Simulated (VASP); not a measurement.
Wanted: the native input for a VASP 6.6.1 run.

| Property | Result |
| --- | --- |
| Task | relaxation of shape and atoms at fixed volume |
| Functional | PBE |
| Potentials or basis | VASP PAW PBE potentials, release 64 (Ac, P) |
| Cutoff | 500 eV |
| k mesh | 6 × 6 × 4 |
| Occupations | gaussian, width 0.05 eV |
| Spin | no spin polarisation |
| Dipole correction | no |
| Further INCAR settings | ALGO = Normal; EDIFF = 1e-07; IBRION = 2; EDIFFG = -0.04; NSW = 60; ISIF = 4 |

The structure of AcP lies in POSCAR:

```
AcP
1.0
    4.2798135171      0.0000000000      0.0000000000
   -2.1399067585      3.7064272293      0.0000000000
    0.0000000000      0.0000000000      3.9171351543
Ac P
1 1
Direct
    0.0000000000      0.0000000000      0.0000000000
    0.6666666667      0.3333333333      0.5000000000
```

One way to write it, as run:

INCAR

```
ALGO = Normal ; EDIFF = 1E-7
EDIFFG = -0.04 ; ENCUT = 500
GGA = PE ; GGA_COMPAT = F
IBRION = 2 ; ISIF = 4
ISMEAR = 0 ; LASPH = T
LCHARG = F ; LMAXMIX = 6
LREAL = F ; LWAVE = F
NELM = 200 ; NELMIN = 4
NSW = 60 ; PREC = Accurate
SIGMA = 0.05
```

KPOINTS

```
k-points
0
Gamma
  6 6 4
```

Potentials or basis: VASP PAW PBE potentials, release 64 (Ac, P).

Launch:

```console
$ cat potpaw_PBE.64/Ac/POTCAR potpaw_PBE.64/P/POTCAR > POTCAR
$ mpirun -np 1 vasp_std > vasp.out
```

It gave:

```yaml
Energy_gained_by_relaxing: 0.2 meV/atom
Ionic_steps: 2
Pressure_after_relaxing: -0.1 GPa
Band_gap_on_the_k_mesh: 0.21 eV (least direct gap 0.29 eV)
```

Caveat: spin-orbit coupling is left out, which moves the levels of the heavy elements.

Run time: 57 s on 1 thread of Intel Xeon 8259CL, on a shared host, peak memory 0.2 GiB.
